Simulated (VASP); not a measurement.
# Ta (Immm) in VASP: notebook

Runs on Ta. Level: PBEsol. Tasks: single point.

All numbers are computed with VASP 6.6.1; they aren't measurements. Logs are shortened: lines on timing, memory, paths and dates and some standing lists are left out, and cuts for length are marked.

## Step 1: The cell of the first run

The structure is orthorhombic, space group Immm (No. 71). Conventional cell: a = 2.920 Å, b = 3.116 Å, c = 3.280 Å, α = 90.00°, β = 90.00°, γ = 90.00°. Within 3.6 Å of Ta (site symmetry mmm) lie 14 Ta at 2.69 to 3.28 Å.

## Step 2: Single point, PBEsol (normal strain along x -0.1100, normal strain along z -0.0500)

INCAR

```
ALGO = Fast
EDIFF = 1E-6
ENCUT = 520
GGA = PS
ISIF = 2
ISMEAR = 0
LASPH = T
LCHARG = F
LREAL = F
LWAVE = F
NBANDS = 12
NELM = 60
PREC = Accurate
SIGMA = 0.15
```

KPOINTS

```
k-points
0
Gamma
  20 20 20
```

POSCAR

```
Ta
1.0
   -1.4598034852      1.6402286350      1.5582172032
    1.4598034852     -1.6402286350      1.5582172032
    1.4598034852      1.6402286350     -1.5582172032
Ta
1
Direct
    0.0000000000      0.0000000000      0.0000000000
```

Potentials or basis: VASP PAW PBE potentials, release 64 (Ta_pv).

The run is started by

```bash
$ cat potpaw_PBE.64/Ta_pv/POTCAR > POTCAR
$ mpirun -np 1 vasp_std > vasp.out
```

OUTCAR:

```text
EDIFF = 1E-6
   ENCUT = 520
   GGA = PS
   ISIF = 2
   ISMEAR = 0
   LASPH = T
   LREAL = F
   NELM = 60
   PREC = Accurate

 ion  position               nearest neighbor table
   1  0.000  0.000  0.000-

  LATTYP: Found a body centered orthorhombic cell.
 ALAT       =     2.9196069704
 B/A-ratio  =     1.0674157303
 C/A-ratio  =     1.1235955056

  Lattice vectors:

 A1 = (  -1.4598034852,  -1.6402286350,   1.5582172032)
 A2 = (   1.4598034852,  -1.6402286350,  -1.5582172032)
 A3 = (   1.4598034852,   1.6402286350,   1.5582172032)

Analysis of symmetry for initial positions (statically):
=====================================================================
 Subroutine PRICEL returns:
 Original cell was already a primitive cell.

 Routine SETGRP: Setting up the symmetry group for a
 body centered orthorhombic supercell.

 Subroutine GETGRP returns: Found  8 space group operations
 (whereof  8 operations were pure point group operations)
 out of a pool of  8 trial point group operations.

The static configuration has the point symmetry D_2h.

Analysis of symmetry for dynamics (positions and initial velocities):
=====================================================================
 Subroutine PRICEL returns:
 Original cell was already a primitive cell.

 Routine SETGRP: Setting up the symmetry group for a
 body centered orthorhombic supercell.

 Subroutine GETGRP returns: Found  8 space group operations
 (whereof  8 operations were pure point group operations)
 out of a pool of  8 trial point group operations.

The dynamic configuration has the point symmetry D_2h.

 Subroutine INISYM returns: Found  8 space group operations
 (whereof  8 operations are pure point group operations),
 and found     1 'primitive' translations

----------------------------------------------------------------------------------------

                                     Primitive cell

  volume of cell :      14.9241

  direct lattice vectors                    reciprocal lattice vectors
    -1.459803485  1.640228635  1.558217203     0.000000000  0.304835551  0.320879528
     1.459803485 -1.640228635  1.558217203     0.342511855  0.000000000  0.320879528
     1.459803485  1.640228635 -1.558217203     0.342511855  0.304835551  0.000000000

  length of vectors
     2.692474149  2.692474149  2.692474149     0.442592798  0.469337876  0.458518358

  position of ions in fractional coordinates (direct lattice)
     0.000000000  0.000000000  0.000000000
[... 84 lines left out ...]
   POTIM  = 0.5000    time-step for ionic-motion
   TEBEG  =    0.0;   TEEND  =   0.0 temperature during run
   PSTRESS=    0.0 pullay stress
   NELECT =      11.0000    total number of electrons
   NUPDOWN=      -1.0000    fix difference up-down
   EMIN   =  10.00;   EMAX   =-10.00  energy-range for DOS
   EFERMI =   0.00;   METHOD = LEGACY
   ISMEAR =     0;   SIGMA  =   0.15  broadening in eV -4-tet -1-fermi 0-gaus
   EFERMI_NEDOS =   21; number of points for ismear=-14 and -15
   IALGO  =     68    algorithm
   IMIX   =      4    mixing-type and parameters
     AMIX     =   0.40;   BMIX     =  1.00
     AMIX_MAG =   1.60;   BMIX_MAG =  1.00
  volume/ion in A,a.u.               =      14.92       100.71
  Fermi-wavevector in a.u.,A,eV,Ry     =   1.478802  2.794531 29.753988  2.186856
  Thomas-Fermi vector in A             =   2.593038
   LORBIT       =      0    0 simple, 1 ext, 2 COOP (PROOUT), +10 PAW based schemes
   GGA     = PS    functional components
   LHFCALC =     F    Hartree Fock is set to
   AEXX    =    0.0000 exact exchange contribution
   IVDW    =     0    specifies the selected vdW correction
   LEPSILON=     F    determine dielectric tensor
   LRPA    =     F    only Hartree local field effects (RPA)
 non-spin polarized calculation
 RMM-DIIS sequential band-by-band and
 Gauss-broadening in eV      SIGMA  =   0.15
  energy-cutoff  :      520.00
  volume of cell :       14.92
 maximum number of plane-waves:       418
   NGX =  9   NGY =  9   NGZ =  9

 number of electron      10.9999999 magnetization

 Free energy of the ion-electron system (eV)
  ---------------------------------------------------
  ext. energy  EPLUGINS =         0.00000000
  ---------------------------------------------------
  free energy    TOTEN  =       -12.13693221 eV

  energy without entropy =      -12.12527350  energy(sigma->0) =      -12.13110285

 E-fermi :   7.0132     XC(G=0): -13.7195

 val. band max:        7.0108463168   @ k =  -0.0500   0.2500   0.0000
 cond. band min:       7.0137380324   @ k =   0.2000   0.0500   0.0000
 fundamental gap:      0.0028917157
 Fermi energy:         7.0132212681

 k-point     1 :       0.0000    0.0000    0.0000
  band No.  band energies     occupation
      1     -25.3166      2.00000
      2     -25.3134      2.00000
      3     -25.2825      2.00000
      4      -1.6487      2.00000
      5       6.7471      1.98789
      6       7.8799      0.00000
      7       8.5981      0.00000
      8      10.3377      0.00000
      9      12.6253      0.00000
     10      21.9060      0.00000
     11      22.8838      0.00000
     12      24.3317      0.00000
[... 331 lines left out ...]
 k-point    24 :      -0.4000    0.0500   -0.0000
  band No.  band energies     occupation
      1     -27.1617      2.00000
      2     -25.7809      2.00000
      3     -25.2889      2.00000
      4       1.8035      2.00000
      5       6.0988      2.00000
      6       7.4197      0.00013
      7      10.2970      0.00000
      8      12.1859      0.00000
      9      14.6804      0.00000
     10      21.0013      0.00000
     11      22.1983      0.00000
     12      23.1267      0.00000

 [... further k-points ...]

------------------------ aborting loop because EDIFF is reached ----------------------------------------

  FORCE on cell =-STRESS in cart. coord.  units (eV):
  Direction    XX          YY          ZZ          XY          YZ          ZX
  --------------------------------------------------------------------------------------
  -------------------------------------------------------------------------------------
  Total        5.4113202      3.7194671      4.6921528      0.0000000      0.0000000      0.0000000
  in kB      580.9343343    399.3048003    503.7278433      0.0000000      0.0000000      0.0000000
  external PRESSURE =     494.6556593 kB  Pullay stress =       0.0000000 kB

 VOLUME and BASIS-vectors are now :
 -----------------------------------------------------------------------------
  energy-cutoff  :      520.00
  volume of cell :       14.92
      direct lattice vectors                 reciprocal lattice vectors
    -1.459803485  1.640228635  1.558217203     0.000000000  0.304835551  0.320879528
     1.459803485 -1.640228635  1.558217203     0.342511855  0.000000000  0.320879528
     1.459803485  1.640228635 -1.558217203     0.342511855  0.304835551  0.000000000

 POSITION                                       TOTAL-FORCE (eV/Angst)
 -----------------------------------------------------------------------------------
      0.00000      0.00000      0.00000        -0.000000      0.000000      0.000000
 -----------------------------------------------------------------------------------
    total drift:                                0.000000      0.000000      0.000000

  FREE ENERGIE OF THE ION-ELECTRON SYSTEM (eV)
  ---------------------------------------------------
  free  energy   TOTEN  =       -12.1369322083 eV

  energy  without entropy=      -12.1252734955  energy(sigma->0) =      -12.13110285
```

stdout:

```text
POSCAR found type information on POSCAR Ta
 POSCAR found :  1 types and       1 ions
 scaLAPACK will be used
 -----------------------------------------------------------------------------
|                                                                             |
|                                                                             |
|     You enforced a specific xc type in the INCAR file but a different       |
|     I HOPE YOU KNOW WHAT YOU ARE DOING!                                     |
|                                                                             |
 -----------------------------------------------------------------------------

 LDA part: xc-table for (Slater+PW92), standard interpolation
 POSCAR, INCAR and KPOINTS ok, starting setup
 FFT: planning ... GRIDC
 FFT: planning ... GRID_SOFT
 FFT: planning ... GRID
 WAVECAR not read
 entering main loop
WARNING in EDDRMM: call to ZHEGV failed, returncode =   8  4     11
WARNING in EDDRMM: call to ZHEGV failed, returncode =   8  4     11
WARNING in EDDRMM: call to ZHEGV failed, returncode =   8  4     12
WARNING in EDDRMM: call to ZHEGV failed, returncode =   8  4     12
WARNING in EDDRMM: call to ZHEGV failed, returncode =   6  3     10
```

Wall time 2.1 min (1 thread of Intel Xeon Platinum 8559C (Emerald Rapids), shared host); peak memory 0.29 GiB.

What came out:

* Free energy: -12.1369 eV
* Pressure: 49.5 GPa
* Band gap on the k mesh: zero (an odd number of electrons rules out a gap without spin polarisation)

Stress tensor (GPa, compression positive):
```
58.09  0.00  0.00
 0.00 39.93  0.00
 0.00  0.00 50.37
```

Levels at points of the mesh, in eV from the Fermi level:
```
           k point  band 1  band 2  band 3  band 4  band 5  band 6  band 7  band 8  band 9  band 10
(0.00, 0.00, 0.00)  -32.33  -32.33  -32.30   -8.66   -0.27    0.87    1.58    3.32    5.61    14.89
(0.50, 0.00, 0.00)  -34.47  -32.85  -32.28   -5.35   -1.19    2.13    3.12    5.42    9.47    13.06
(0.00, 0.50, 0.00)  -34.43  -33.07  -32.47   -5.43   -3.07    3.21    5.36    7.07    9.86    12.79
(0.50, 0.50, 0.00)  -34.47  -32.97  -32.40   -5.38   -2.32    2.77    3.91    6.93    9.53    12.81
(0.50, 0.50, 0.50)  -33.98  -33.76  -33.48   -5.34   -4.96    8.19    8.45    8.81    9.12    10.43
```

Caveat: the cell differs from its parent crystal (normal strain along x -0.1100, normal strain along z -0.0500); the stress differs along the axes, from 40 to 58 GPa; the PAW data sets were made with another functional, which shifts forces and pressure a little; spin-orbit coupling is left out, which moves the levels of the heavy elements.

(Part 1 of 2 ends here.)
